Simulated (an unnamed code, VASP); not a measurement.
# Ta3S4: VASP beside the unnamed code

```
Ta S
1.0
     6.81215   -1.61495    0.17445
     6.81215    1.61495    0.17445
    -2.60089    0.00000    5.49969
Ta S
3 4
Direct
  0.74246 0.74246 0.68540
  0.25754 0.25754 0.31460
  0.00000 0.00000 0.00000
  0.10594 0.10594 0.44009
  0.89406 0.89406 0.55991
  0.63764 0.63764 0.97063
  0.36236 0.36236 0.02937
```

Alike in both runs: functional PBE; k mesh 6 × 6 × 4; occupations gaussian, width 0.1 eV; no spin polarisation.

The unnamed code relaxed the structure, and its values are those at the end. VASP's run is a single point on that final structure, the one shown.

|  | VASP | unnamed code |
| --- | --- | --- |
| version | VASP 6.6.1 | unnamed code |
| potentials or method | VASP PAW PBE potentials, release 64 (Ta_pv, S) | scalar-relativistic, plane waves, PAW |
| plane-wave cutoff (eV) | 520 | 420 |
| valence electrons in the cell | 57 | 63 |

```tsv
	VASP	unnamed code	unnamed code less VASP
gap on the k mesh at the Fermi level (eV)	none	none	-
pressure (GPa)	0.1	0.0	-0.06
rms of the force components (eV/Å)	0.009	0.006	-0.0026
```

A gap of «none» marks a metal or a gap that the smearing closes. The functional is the same, so the differences come from potentials, cutoffs and numerics. VASP's potentials hold 57 valence electrons a cell and the unnamed code's 63, so a difference there can come from the potentials and not from the codes.

Neither program's run includes spin-orbit coupling.

Cost of the runs:

|  | VASP | unnamed code |
| --- | --- | --- |
| wall time | not given | 154 s |
| run on | 1 core | 1 thread |
| processor | Intel Xeon 6975P-C (Granite Rapids) | Intel Xeon at 2.5 GHz (Skylake/Cascade Lake) |
| launch command | `mpirun -np 1 vasp_std > vasp.out` | `dft run input.yaml --threads 1 --pin off --max-ram 2560MiB --backend cpu --events-out ev --progress --plain --runs-dir out` |

Each time is that of a single run on a host shared with other jobs, which can slow it. The unnamed code's time covers its whole relaxation, of 5 steps. The unnamed code was a development build.
